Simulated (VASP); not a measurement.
Wanted: the native input for a VASP 6.6.1 run.

| Quantity | Value |
| --- | --- |
| Task | single point |
| Functional | PBE |
| Potentials or basis | VASP PAW PBE potentials, release 64 (Sn_d, O) |
| Cutoff | 520 eV |
| k mesh | 12 × 12 × 1 |
| Occupations | fermi-dirac, width 0.02 eV |
| Spin | no spin polarisation |
| Dipole correction | yes |
| Further INCAR settings | ALGO = Normal; EDIFF = 1e-07; NBANDS = 20 |

The structure of SnO2 lies in POSCAR:

```
SnO2
1.0
    2.9396146541      0.0000000000      0.0000000000
   -1.4698073271      2.5457809678      0.0000000000
    0.0000000000      0.0000000000     28.8864204808
Sn O
1 2
Direct
    0.3333333333      0.6666666667      0.3115650832
    0.6666666667      0.3333333333      0.3539509077
    0.6666666667      0.3333333333      0.2691792587
```

This cell differs from its parent crystal: strain -4.0%.

The input as run:

INCAR

```
ALGO     = Normal         # electronic algorithm
DIPOL    = 0.5 0.5 0.312
EDIFF    = 1E-7           # SCF threshold, eV
ENCUT    = 520            # plane-wave cutoff, eV
GGA      = PE             # functional
IDIPOL   = 3            
ISIF     = 2              # what is computed and relaxed
ISMEAR   = -1             # smearing method
LASPH    = True           # aspherical terms in the spheres
LCHARG   = False          # write CHGCAR
LDIPOL   = True         
LREAL    = False          # projectors in reciprocal space
LWAVE    = False          # write WAVECAR
NBANDS   = 20             # bands
NELM     = 100            # most SCF steps
PREC     = Accurate       # precision mode
SIGMA    = 0.02           # smearing width, eV
```

KPOINTS

```
k-points
0
Gamma
  12 12 1
```

Potentials or basis: VASP PAW PBE potentials, release 64 (Sn_d, O).

Run with:

```bash
$ cat potpaw_PBE.64/Sn_d/POTCAR potpaw_PBE.64/O/POTCAR > POTCAR
$ mpirun -np 1 vasp_std > vasp.out
```

Results of the run:

```
Largest force          : 0.797 eV/Å
Band gap on the k mesh : 1.20 eV, indirect (least direct gap 1.83 eV)
```

Caveat: the cell differs from its parent crystal (strain -4.0%); spin-orbit coupling is left out, which moves the levels of the heavy elements.

Run time: 53 s on 1 thread of Intel(R) Xeon(R) 6975P-C (Granite Rapids), with other jobs on the host, peak memory 0.36 GiB.
